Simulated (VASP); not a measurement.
## Sb: single point with LDA

Sb, a sheet with vacuum:

```
CELL_PARAMETERS angstrom
4.00572 0.00000 0.00000
-2.00286 3.46906 0.00000
0.00000 0.00000 27.10000
ATOMIC_POSITIONS crystal
Sb 0.33333 0.66667 0.25877
Sb 0.66667 0.33333 0.31872
```

* Program: VASP 6.6.1
* Task: single point
* Functional: LDA
* Potentials or basis: VASP PAW LDA potentials, release 64 (Sb)
* Cutoff: 400 eV
* k mesh: 12 × 12 × 1
* Occupations: gaussian, width 0.03 eV
* Spin: no spin polarisation
* Dipole correction: yes
* Further INCAR settings: ALGO = Normal; EDIFF = 1e-06; NBANDS = 12; NELMDL = -8

```json
{
  "Largest force": "0.160 eV/Å",
  "Band gap on the k mesh": "1.11 eV (least direct gap 1.68 eV)"
}
```

Forces in eV/Å, atoms in the order of the input:
```
Sb   0.000  0.000 -0.160
Sb   0.000  0.000  0.160
```

Levels at points of the mesh, in eV from the valence-band top:
| k point | band 3 | band 4 | band 5 | band 6 | band 7 | band 8 |
| --- | --- | --- | --- | --- | --- | --- |
| (0.00, 0.00, 0.00) | -0.84 | 0.00 | 0.00 | 1.68 | 2.86 | 2.86 |
| (0.50, 0.00, 0.00) | -3.21 | -1.72 | -1.68 | 1.52 | 2.30 | 3.63 |

It took 82 s on 1 thread of Intel Xeon 8481C, with other jobs on the host, peak memory 0.3 GiB.

Caveat: spin-orbit coupling is left out, which moves the levels of the heavy elements.
